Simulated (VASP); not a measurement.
Set up this calculation in VASP 6.6.1, as the native input.

```yaml
Task: single point
Functional: PBE
Potentials_or_basis: VASP PAW PBE potentials, release 64 (Ba_sv, Ti_sv, O)
Cutoff: 520 eV
k_mesh: 7 × 7 × 7
Occupations: fermi-dirac, width 0.05 eV
Spin: no spin polarisation
Hubbard_terms: Ti d U = 5.0 eV
Dipole_correction: no
Further_INCAR_settings: ALGO = Normal; EDIFF = 1e-06; NBANDS = 28
```

The structure of BaTiO3 lies in POSCAR:

```
BaTiO3
1.0
    4.0171313146      0.0000000000      0.0000000000
    0.0000000000      2.8682930307      2.8779242863
    0.0000000000     -2.8682930307      2.8779242863
Ba Ti O
1 1 3
Direct
    0.0000000000      0.0066736662      0.0066736662
    0.5000000000      0.5168925022      0.5168925022
    0.5000000000      0.9856699447      0.4945082735
    0.5000000000      0.4945082735      0.9856699447
    0.0000000000      0.4931356134      0.4931356134
```

The input as run:

INCAR

```
PREC = Accurate
ENCUT = 520
EDIFF = 1E-6
ISMEAR = -1
SIGMA = 0.05
LREAL = F
LASPH = T
NELM = 150
ALGO = Normal
ISIF = 2
LWAVE = F
LCHARG = F
LMAXMIX = 4
LDAU = T
LDAUTYPE = 2
LDAUL = -1 2 -1
LDAUU = 0 5 0
LDAUJ = 0 0 0
LDAUPRINT = 1
GGA = PE
NBANDS = 28
```

KPOINTS

```
Automatic mesh
0
Gamma
  7 7 7
```

Potentials or basis: VASP PAW PBE potentials, release 64 (Ba_sv, Ti_sv, O).

Run with:

```sh
$ cat potpaw_PBE.64/Ba_sv/POTCAR potpaw_PBE.64/Ti_sv/POTCAR potpaw_PBE.64/O/POTCAR > POTCAR
$ mpirun -np 1 vasp_std > vasp.out
```

It gave:

* Pressure: 3.9 GPa
* Largest force: 0.627 eV/Å
* Band gap on the k mesh: 2.60 eV (least direct gap 2.91 eV)

Caveat: the cell stands under pressure; spin-orbit coupling is left out, which moves the levels of the heavy elements.

It took 46 s on 1 thread of AMD EPYC 9R45 96-Core Processor (Zen 5), with other jobs on the host, peak memory 0.22 GiB.
